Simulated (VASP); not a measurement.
# FeCu (P1) in VASP: notebook

Aim: see how the results for FeCu move with the level of theory and the settings. Levels: LDA, PBE. Tasks: single point.

All numbers are computed with VASP 6.6.1; they aren't measurements. Logs are shortened: lines on timing, memory, paths and dates and some standing lists are left out, and cuts for length are marked.

## Step 1: The cell of the first run

The typed cell holds 2 atoms: a = 3.068 Å, b = 3.068 Å, c = 3.068 Å, α = 60.00°, β = 60.00°, γ = 60.00°.

## Step 2: Single point, LDA, collinear spin, ferromagnetic start

Input file INCAR:

```
PREC     = Accurate       # precision mode
ENCUT    = 520            # plane-wave cutoff, eV
EDIFF    = 1E-6           # SCF threshold, eV
ISMEAR   = 0              # smearing method
SIGMA    = 0.005          # smearing width, eV
LREAL    = F              # projectors in reciprocal space
LASPH    = T              # aspherical terms in the spheres
NELM     = 150            # most SCF steps
ALGO     = Normal         # electronic algorithm
ISIF     = 2              # what is computed and relaxed
LWAVE    = F              # write WAVECAR
LCHARG   = F              # write CHGCAR
ISPIN    = 2              # spin polarisation
MAGMOM   = 3 0.6          # initial moments
LORBIT   = 11             # projections on sites
LMAXMIX  = 4              # l up to which the mixer works
NBANDS   = 20             # bands
```

Input file KPOINTS:

```
Automatic mesh
0
Gamma
  8 8 8
```

Input file POSCAR:

```
FeCu
1.0
    0.0000000000      2.1696575300      2.1696575300
    2.1696575300      0.0000000000      2.1696575300
    2.1696575300      2.1696575300      0.0000000000
Fe Cu
1 1
Direct
    0.4969190000      0.4928210000      0.4879250000
   -0.0123580000      0.0000870000     -0.0025640000
```

Potentials or basis: VASP PAW LDA potentials, release 64 (Fe, Cu).

On the command line:

```console
$ cat potpaw_LDA.64/Fe/POTCAR potpaw_LDA.64/Cu/POTCAR > POTCAR
$ mpirun -np 1 vasp_std > vasp.out
```

OUTCAR:

```text
PREC = Accurate
   ENCUT = 520
   EDIFF = 1E-6
   ISMEAR = 0
   LREAL = F
   LASPH = T
   NELM = 150
   ISIF = 2
   ISPIN = 2
   LORBIT = 11

 ion  position               nearest neighbor table
   1  0.497  0.493  0.488-   2 2.13   2 2.17   2 2.17   2 2.17   2 2.17   2 2.21
   2  0.988  0.000  0.997-   1 2.13   1 2.17   1 2.17   1 2.17   1 2.17   1 2.21

  LATTYP: Found a face centered cubic cell.
 ALAT       =     4.3393150600

  Lattice vectors:

 A1 = (   0.0000000000,   2.1696575300,   2.1696575300)
 A2 = (   2.1696575300,   0.0000000000,   2.1696575300)
 A3 = (   2.1696575300,   2.1696575300,   0.0000000000)

Analysis of symmetry for initial positions (statically):
=====================================================================
 Subroutine PRICEL returns:
 Original cell was already a primitive cell.

 Routine SETGRP: Setting up the symmetry group for a
 face centered cubic supercell.

 Subroutine GETGRP returns: Found  1 space group operations
 (whereof  1 operations were pure point group operations)
 out of a pool of 48 trial point group operations.

The static configuration has the point symmetry C_1 .

Analysis of symmetry for dynamics (positions and initial velocities):
=====================================================================
 Subroutine PRICEL returns:
 Original cell was already a primitive cell.

 Routine SETGRP: Setting up the symmetry group for a
 face centered cubic supercell.

 Subroutine GETGRP returns: Found  1 space group operations
 (whereof  1 operations were pure point group operations)
 out of a pool of 48 trial point group operations.

The dynamic configuration has the point symmetry C_1 .

Analysis of structural, dynamic, and magnetic symmetry:
=====================================================================
 Subroutine PRICEL returns:
 Original cell was already a primitive cell.

 Routine SETGRP: Setting up the symmetry group for a
 face centered cubic supercell.

 Subroutine GETGRP returns: Found  1 space group operations
 (whereof  1 operations were pure point group operations)
 out of a pool of 48 trial point group operations.

The overall configuration has the point symmetry C_1 .

 Subroutine INISYM returns: Found  1 space group operations
 (whereof  1 operations are pure point group operations),
 and found     1 'primitive' translations

----------------------------------------------------------------------------------------

                                     Primitive cell

  volume of cell :      20.4270

  direct lattice vectors                    reciprocal lattice vectors
     0.000000000  2.169657530  2.169657530    -0.230451116  0.230451116  0.230451116
     2.169657530  0.000000000  2.169657530     0.230451116 -0.230451116  0.230451116
     2.169657530  2.169657530  0.000000000     0.230451116  0.230451116 -0.230451116

  length of vectors
     3.068359105  3.068359105  3.068359105     0.399153042  0.399153042  0.399153042

  position of ions in fractional coordinates (direct lattice)
     0.496919000  0.492821000  0.487925000
     0.987642000  0.000087000  0.997436000

  ion indices of the primitive-cell ions
   primitive index   ion index
                 1           1
                 2           2

----------------------------------------------------------------------------------------

 KPOINTS: Automatic mesh

Automatic generation of k-mesh.
 Grid dimensions read from file:
 generate k-points for:    8    8    8

 Generating k-lattice:

  Cartesian coordinates                     Fractional coordinates (reciprocal lattice)
    -0.028806390  0.028806390  0.028806390     0.125000000  0.000000000  0.000000000
     0.028806390 -0.028806390  0.028806390     0.000000000  0.125000000  0.000000000
     0.028806390  0.028806390 -0.028806390     0.000000000  0.000000000  0.125000000

  Length of vectors
     0.049894130  0.049894130  0.049894130

  Shift w.r.t. Gamma in fractional coordinates (k-lattice)
     0.000000000  0.000000000  0.000000000

 Subroutine IBZKPT returns following result:
 ===========================================

 Found    260 irreducible k-points:

 Following reciprocal coordinates:
            Coordinates               Weight
  0.000000  0.000000  0.000000      1.000000
  0.125000  0.000000  0.000000      2.000000
  0.000000  0.125000  0.000000      2.000000
  0.000000  0.000000  0.125000      2.000000
  0.125000  0.125000  0.125000      2.000000
  0.250000  0.000000  0.000000      2.000000
[... 16 lines left out ...]
  0.125000  0.000000  0.250000      2.000000
  0.125000  0.125000 -0.125000      2.000000
 [... further k-points ...]
   k-points           NKPTS =    260   k-points in BZ     NKDIM =    260   number of bands    NBANDS=     20
   number of dos      NEDOS =    301   number of ions     NIONS =      2
   total plane-waves  NPLWV =  13824
   dimension x,y,z NGX =    24 NGY =   24 NGZ =   24
   dimension x,y,z NGXF=    48 NGYF=   48 NGZF=   48
   ions per type =               1   1
   NGX,Y,Z   is equivalent  to a cutoff of  13.00, 13.00, 13.00 a.u.
   NGXF,Y,Z  is equivalent  to a cutoff of  26.01, 26.01, 26.01 a.u.
 SYSTEM =  unknown system
   PREC   = accura    normal or accurate (medium, high low for compatibility)
   ISTART =      0    job   : 0-new  1-cont  2-samecut
   ICHARG =      2    charge: 1-file 2-atom 10-const
   ISPIN  =      2    spin polarized calculation?
   LNONCOLLINEAR =      F non collinear calculations
   LSORBIT =      F    spin-orbit coupling
   LASPH  =      T    aspherical Exc in radial PAW
   ENCUT  =  520.0 eV  38.22 Ry    6.18 a.u.   5.71  5.71  5.71*2*pi/ulx,y,z
   NELM   =    150;   NELMIN=  2; NELMDL= -5     # of ELM steps
   EDIFF  = 0.1E-05   stopping-criterion for ELM
   LREAL  =      F    real-space projection
   EDIFFG = 0.1E-04   stopping-criterion for IOM
   NSW    =      0    number of steps for IOM
   IBRION =     -1    ionic relax: 0-MD 1-quasi-New 2-CG
   NFREE  =      0    steps in history (QN), initial steepest desc. (CG)
   ISIF   =      2    stress and relaxation
   ISYM   =      2    0-nonsym 1-usesym 2-fastsym
   POTIM  = 0.5000    time-step for ionic-motion
   TEBEG  =    0.0;   TEEND  =   0.0 temperature during run
   PSTRESS=    0.0 pullay stress
   NELECT =      19.0000    total number of electrons
   NUPDOWN=      -1.0000    fix difference up-down
   EMIN   =  10.00;   EMAX   =-10.00  energy-range for DOS
   EFERMI =   0.00;   METHOD = LEGACY
   ISMEAR =     0;   SIGMA  =   0.01  broadening in eV -4-tet -1-fermi 0-gaus
   EFERMI_NEDOS =   21; number of points for ismear=-14 and -15
   IALGO  =     38    algorithm
   IMIX   =      4    mixing-type and parameters
     AMIX     =   0.40;   BMIX     =  1.00
     AMIX_MAG =   1.60;   BMIX_MAG =  1.00
  volume/ion in A,a.u.               =      10.21        68.92
  Fermi-wavevector in a.u.,A,eV,Ry     =   1.598054  3.019885 34.746250  2.553777
  Thomas-Fermi vector in A             =   2.695564
   LORBIT       =     11    0 simple, 1 ext, 2 COOP (PROOUT), +10 PAW based schemes
   GGA     = CA    functional components
   LHFCALC =     F    Hartree Fock is set to
   AEXX    =    0.0000 exact exchange contribution
   IVDW    =     0    specifies the selected vdW correction
   LEPSILON=     F    determine dielectric tensor
   LRPA    =     F    only Hartree local field effects (RPA)
 spin polarized calculation
 Gauss-broadening in eV      SIGMA  =   0.01
  energy-cutoff  :      520.00
  volume of cell :       20.43
 maximum number of plane-waves:       568
   NGX = 11   NGY = 11   NGZ = 11

 number of electron      19.0000002 magnetization       2.5586853

 Free energy of the ion-electron system (eV)
  ---------------------------------------------------
  ext. energy  EPLUGINS =         0.00000000
  ---------------------------------------------------
  free energy    TOTEN  =       -11.32955751 eV

  energy without entropy =      -11.32953509  energy(sigma->0) =      -11.32954630

 E-fermi :   8.2907     XC(G=0): -13.9043

 val. band max:        8.2906554335   @ k =   0.3750   0.2500   0.1250
 cond. band min:       8.2906968216   @ k =  -0.1250   0.1250  -0.2500
 fundamental gap:      0.0000413881
 Fermi energy:         8.2906964442

 spin component 1

 k-point     1 :       0.0000    0.0000    0.0000
  band No.  band energies     occupation
      1      -1.6359      1.00000
      2       2.5232      1.00000
      3       2.5271      1.00000
      4       2.8825      1.00000
      5       2.8826      1.00000
      6       2.8882      1.00000
[... 12 lines left out ...]
     19      29.9747      0.00000
     20      29.9811      0.00000
[... 507 lines left out ...]
 k-point    24 :       0.1250    0.1250   -0.1250
  band No.  band energies     occupation
      1      -0.2157      1.00000
      2       2.5899      1.00000
      3       2.8167      1.00000
      4       3.2095      1.00000
      5       3.5744      1.00000
      6       3.6271      1.00000
[... 12 lines left out ...]
     19      29.9994      0.00000
     20      31.7866      0.00000

 [... further k-points ...]

 spin component 2

 k-point     1 :       0.0000    0.0000    0.0000
  band No.  band energies     occupation
      1      -1.3967      1.00000
      2       3.1532      1.00000
      3       3.1567      1.00000
      4       3.5056      1.00000
      5       3.5056      1.00000
      6       3.5110      1.00000
[... 12 lines left out ...]
     19      30.4201      0.00000
     20      30.4254      0.00000
[... 507 lines left out ...]
 k-point    24 :       0.1250    0.1250   -0.1250
  band No.  band energies     occupation
      1       0.0354      1.00000
      2       3.2043      1.00000
      3       3.4265      1.00000
      4       3.7381      1.00000
      5       4.1201      1.00000
      6       4.1574      1.00000
[... 12 lines left out ...]
     19      30.3635      0.00000
     20      32.3646      0.00000

 [... further k-points ...]

------------------------ aborting loop because EDIFF is reached ----------------------------------------

  FORCE on cell =-STRESS in cart. coord.  units (eV):
  Direction    XX          YY          ZZ          XY          YZ          ZX
  --------------------------------------------------------------------------------------
  -------------------------------------------------------------------------------------
  Total        7.0728453      6.9319214      6.9333543     -0.0006352      0.0004902      0.0055348
  in kB      554.7549439    543.7016520    543.8140408     -0.0498220      0.0384516      0.4341164
  external PRESSURE =     547.4235456 kB  Pullay stress =       0.0000000 kB

 VOLUME and BASIS-vectors are now :
 -----------------------------------------------------------------------------
  energy-cutoff  :      520.00
  volume of cell :       20.43
      direct lattice vectors                 reciprocal lattice vectors
     0.000000000  2.169657530  2.169657530    -0.230451116  0.230451116  0.230451116
     2.169657530  0.000000000  2.169657530     0.230451116 -0.230451116  0.230451116
     2.169657530  2.169657530  0.000000000     0.230451116  0.230451116 -0.230451116

 POSITION                                       TOTAL-FORCE (eV/Angst)
 -----------------------------------------------------------------------------------
      2.12788      2.13677      2.14740         0.552464      0.007534     -0.066095
      2.16428      4.30694      2.14303        -0.552464     -0.007534      0.066095
 -----------------------------------------------------------------------------------
    total drift:                               -0.000284      0.000093      0.000146

  FREE ENERGIE OF THE ION-ELECTRON SYSTEM (eV)
  ---------------------------------------------------
  free  energy   TOTEN  =       -11.3295575108 eV

  energy  without entropy=      -11.3295350860  energy(sigma->0) =      -11.32954630

 total charge

# of ion       s       p       d       tot
------------------------------------------
    1        0.526   0.584   6.466   7.576
    2        0.680   0.614   9.203  10.498
--------------------------------------------------
tot          1.206   1.198  15.670  18.074

 magnetization (x)

# of ion       s       p       d       tot
------------------------------------------
    1        0.010  -0.007   2.323   2.326
    2       -0.029  -0.027   0.262   0.205
--------------------------------------------------
tot         -0.019  -0.035   2.585   2.531
```

Run time: 3.6 min. Hardware: 1 thread of Intel Xeon 8259CL, shared host; peak memory 0.28 GiB.

What came out:

```
Free energy                                           : -11.3296 eV
Pressure                                              : 54.7 GPa
Largest force                                         : 0.556 eV/Å
Net moment                                            : 2.56 μB per cell
Site moments                                          : Fe +2.33; Cu +0.20 μB
Valence electrons inside the program's atomic spheres : Fe 7.58; Cu 10.50
```

Forces in eV/Å, atoms in the order of the input:
```
Fe   0.552  0.008 -0.066
Cu  -0.552 -0.008  0.066
```

Caveat: the cell stands under pressure.

## Step 3: Single point, PBE, collinear spin, ferromagnetic start (atoms moved at random)

Input file INCAR:

```
SYSTEM = FeCu
PREC     = Accurate       ! precision mode
ENCUT    = 520            ! plane-wave cutoff, eV
EDIFF    = 1E-6           ! SCF threshold, eV
ISMEAR   = -1             ! smearing method
SIGMA    = 0.05           ! smearing width, eV
LREAL    = .False.        ! projectors in reciprocal space
LASPH    = .True.         ! aspherical terms in the spheres
NELM     = 150            ! most SCF steps
ALGO     = Normal         ! electronic algorithm
ISIF     = 2              ! what is computed and relaxed
LWAVE    = .False.        ! write WAVECAR
LCHARG   = .False.        ! write CHGCAR
ISPIN    = 2              ! spin polarisation
MAGMOM   = 3 0.6          ! initial moments
LORBIT   = 11             ! projections on sites
LMAXMIX  = 4              ! l up to which the mixer works
GGA      = PE             ! functional
NBANDS   = 20             ! bands
LUSENCCL = .False.
```

Input file KPOINTS:

```
regular mesh
0
Gamma
  11 11 11
  0 0 0
```

POSCAR is that of step 2.

Potentials or basis: VASP PAW PBE potentials, release 64 (Fe, Cu).

On the command line:

```console
$ cat potpaw_PBE.64/Fe/POTCAR potpaw_PBE.64/Cu/POTCAR > POTCAR
$ mpirun -np 1 vasp_std > vasp.out
```

Run time: 46 min. Hardware: 1 × NVIDIA H100 80GB with 1 thread of AMD EPYC 7R13 (Zen 3), shared host; peak memory 1.6 GiB.

Results (log left out):

| Quantity | Value |
| --- | --- |
| Free energy | -9.0308 eV |
| Pressure | 76.5 GPa |
| Largest force | 0.604 eV/Å |
| Net moment | 2.68 μB per cell |
| Site moments | Fe +2.46; Cu +0.20 μB |
| Valence electrons inside the program's atomic spheres | Fe 7.56; Cu 10.50 |

Forces in eV/Å, atoms in the order of the input:
```
Fe   0.600  0.008 -0.072
Cu  -0.600 -0.008  0.072
```

Stress tensor (GPa, compression positive):
```
77.04 -0.01  0.05
-0.01 76.16  0.00
 0.05  0.00 76.18
```

Levels at points of the mesh, in eV from the Fermi level:
Spin up:
```
           k point  band 9  band 10  band 11  band 12  band 13  band 14
(0.00, 0.00, 0.00)   -1.28     0.10     0.10    13.35    13.35    13.36
```
Spin down:
| k point | band 6 | band 7 | band 8 | band 9 | band 10 | band 11 | band 12 | band 13 |
| --- | --- | --- | --- | --- | --- | --- | --- | --- |
| (0.00, 0.00, 0.00) | -4.81 | 0.86 | 0.86 | 0.86 | 1.65 | 1.65 | 13.29 | 13.56 |

Caveat: the cell differs from its parent crystal (atoms moved at random); the cell stands under pressure.
